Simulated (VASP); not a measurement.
Write the native input for VASP 6.6.1 that does the following.

```
Task                   : relaxation of cell and atoms
Functional             : PBE
Dispersion             : D3(BJ)
Potentials or basis    : VASP PAW PBE potentials, release 64 (H, C)
Cutoff                 : 600 eV
k mesh                 : 6 × 6 × 4
Occupations            : gaussian, width 0.1 eV
Spin                   : no spin polarisation
Dipole correction      : no
Further INCAR settings : ALGO = Normal; EDIFF = 1e-07; IBRION = 2; EDIFFG = -0.04; NSW = 90; ISIF = 3
```

The structure of HC2 lies in POSCAR:

```
HC2
1.0
    3.0249824900      0.0000000000      0.0000000000
    0.0000000000      3.0249824900      0.0000000000
    0.0000000000      0.0000000000      3.9402839800
H C
1 2
Direct
    0.5000000000      0.5000000000      0.0000000000
    0.5000000000      0.5000000000      0.2814062300
    0.5000000000      0.5000000000      0.7185937700
```

The cell was generated, and may not be a known phase.

One way to write it, as run:

INCAR

```
PREC = Accurate ; ENCUT = 600
EDIFF = 1E-7 ; ISMEAR = 0
SIGMA = 0.1 ; LREAL = F
LASPH = T ; NELM = 120
ALGO = Normal ; ISIF = 3
LWAVE = F ; LCHARG = F
GGA = PE ; IVDW = 12
IBRION = 2 ; NSW = 90
EDIFFG = -0.04 ; GGA_COMPAT = F
NELMIN = 4
```

KPOINTS

```
Automatic mesh
0
Gamma
  6 6 4
```

Potentials or basis: VASP PAW PBE potentials, release 64 (H, C).

Command:

```console
$ cat potpaw_PBE.64/H/POTCAR potpaw_PBE.64/C/POTCAR > POTCAR
$ mpirun -np 1 vasp_std > vasp.out
```

Results of the run:

The relaxed volume is 9.66 Å³/atom and the relaxed cell is a = 2.690 Å, b = 2.690 Å, c = 4.007 Å, α = 90.00°, β = 90.00°, γ = 90.00°. The space group after relaxing (to 0.1 Å) is P4/mmm (No. 123), the pressure after relaxing is 0.3 GPa and the largest force after relaxing is 0.026 eV/Å. The band gap on the k mesh is zero (an odd number of electrons rules out a gap without spin polarisation). The dispersion energy per atom is -0.114 eV.

Caveat: the k points lie up to 0.39 Å⁻¹ apart in the final cell, too coarse for converged energies and pressures of a metal; the volume moved by over 15 % at a fixed basis, so the end points are rough; an odd number of electrons without spin polarisation forces a metal; a magnetic or distorted state may lie lower.

Wall time 84 s on 1 thread of Intel Xeon 8481C (shared host), peak memory 0.16 GiB.
